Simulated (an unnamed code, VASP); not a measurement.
**Two plane-wave programs on Si7Ge**

```
CELL_PARAMETERS angstrom
5.46540 0.00000 0.00000
0.00000 5.46540 0.00000
0.00000 0.00000 5.46540
ATOMIC_POSITIONS crystal
Si 0.28818 0.26276 0.23913
Si 0.96983 0.48566 0.51499
Si 0.50510 0.48825 0.00184
Si 0.48782 0.98141 0.51456
Si 0.77290 0.25123 0.74718
Si 0.74112 0.75921 0.24127
Si 0.23174 0.75803 0.73622
Ge 0.00331 0.01345 0.00480
```

Change from the starting cell: all atoms moved at random (sigma 0.1 Å a component).

Alike in both runs: task single point; functional PBEsol; k mesh 6 × 6 × 6; occupations gaussian, width 0.03 eV; no spin polarisation.

|  | VASP | unnamed code |
| --- | --- | --- |
| version | VASP 6.6.1 | unnamed code |
| potentials or method | VASP PAW PBE potentials, release 64 (Si, Ge_d) | scalar-relativistic, plane waves, PAW |
| plane-wave cutoff (eV) | 520 | 420 |
| valence electrons in the cell | 42 | 42 |

|  | VASP | unnamed code | unnamed code less VASP |
| --- | --- | --- | --- |
| gap on the k mesh at the Fermi level (eV) | none | none | - |
| pressure (GPa) | 1.7 | 1.6 | -0.07 |
| traceless stress, the component that is largest in VASP (GPa) | -4.91 | -4.90 | +0.017 |
| rms of the force components (eV/Å) | 1.835 | 1.833 | -0.0023 |

VASP's potentials were made for PBE, not for PBEsol. Atom by atom the forces differ by 0.005 eV/Å (rms over components). A gap of «none» marks a metal or a gap that the smearing closes. With one functional, cell and mesh, what is left measures potentials, basis and numerics.

Cost of the runs:

|  | VASP | unnamed code |
| --- | --- | --- |
| wall time | not given | 23 s |
| run on | 1 core | 2 threads |
| processor | Intel Xeon 8259CL | Arm Neoverse V2 |
| launch command | `mpirun -np 1 vasp_std > vasp.out` | `dft run input.yaml --threads 2 --pin off --max-ram 5120MiB --backend cpu --events-out ev --progress --plain --runs-dir out` |

Each run was timed once on a shared host, so it is rough. A run may also have computed things that aren't shown. The unnamed code was a development build.
